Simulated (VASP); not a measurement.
A run of VASP 6.6.1:

File INCAR:

```
PREC     = Accurate       # precision mode
ENCUT    = 600            # plane-wave cutoff, eV
EDIFF    = 1E-6           # SCF threshold, eV
ISMEAR   = 0              # smearing method
SIGMA    = 0.05           # smearing width, eV
LREAL    = False          # projectors in reciprocal space
LASPH    = True           # aspherical terms in the spheres
NELM     = 120            # most SCF steps
ALGO     = Normal         # electronic algorithm
ISIF     = 2              # what is computed and relaxed
LWAVE    = False          # write WAVECAR
LCHARG   = False          # write CHGCAR
NBANDS   = 16             # bands
GGA_COMPAT= False
```

File KPOINTS:

```
regular mesh
0
Gamma
  9 9 6
```

Contents of POSCAR:

```
Be3N2
1.0
    2.9023110455      0.0000000000      0.0000000000
   -1.4511555227      2.5134750950      0.0000000000
    0.0000000000      0.0000000000      4.6670220000
Be N
3 2
Direct
    0.0000000000      0.0000000000      0.0000000000
    0.6666666667      0.3333333333      0.6496330000
    0.3333333333      0.6666666667      0.3503670000
    0.3333333333      0.6666666667      0.7470580000
    0.6666666667      0.3333333333      0.2529420000
```

Potentials or basis: VASP PAW LDA potentials, release 64 (Be, N).

Launch:

```bash
$ cat potpaw_LDA.64/Be/POTCAR potpaw_LDA.64/N/POTCAR > POTCAR
$ mpirun -np 1 vasp_std > vasp.out
```

Hardware: 1 thread of Intel Xeon 8481C (shared host).

Question: How long does it take, and how much memory?

Answer: It took 15 s on 1 thread of Intel Xeon 8481C (shared host), peak memory 0.16 GiB. Counts: scf iterations 13, k points 62.
